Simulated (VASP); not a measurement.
A run of VASP 6.6.1:

File POSCAR:

```
Pt
1.0
    0.0000000000      1.9715751800      1.9715751800
    1.9715751800      0.0000000000      1.9715751800
    1.9715751800      1.9715751800      0.0000000000
Pt
1
Direct
    0.0000000000      0.0000000000      0.0000000000
```

The input INCAR.step1:

```
ALGO = Normal
EDIFF = 1E-4
ENCUT = 520
GGA = PE
ISMEAR = 0
LASPH = True
LCHARG = False
LREAL = False
LWAVE = True
NBANDS = 11
NELM = 100
PREC = Accurate
SIGMA = 0.1
```

INCAR.step2

```
ALGO = Normal
EDIFF = 1E-7
ENCUT = 520
ISIF = 2
ISMEAR = 0
ISTART = 1
LASPH = True
LCHARG = False
LMIXTAU = True
LREAL = False
LWAVE = False
METAGGA = R2SCAN
NBANDS = 11
NELM = 100
PREC = Accurate
SIGMA = 0.1
```

File KPOINTS:

```
k-points
0
Gamma
  8 8 8
```

Potentials or basis: VASP PAW PBE potentials, release 64 (Pt).

Command:

```sh
$ cat potpaw_PBE.64/Pt/POTCAR > POTCAR
$ cp INCAR.step1 INCAR
$ mpirun -np 1 vasp_std > vasp.out
$ cp INCAR.step2 INCAR
$ mpirun -np 1 vasp_std > vasp.out
```

Hardware: 1 thread of Intel(R) Xeon(R) Platinum 8488C (Sapphire Rapids), on a shared host.

**Question.** Estimate the wall time of this run.

**Answer.** Wall time 14 s on 1 thread of Intel(R) Xeon(R) Platinum 8488C (Sapphire Rapids), on a shared host, peak memory 0.15 GiB. Counts: k points 29.
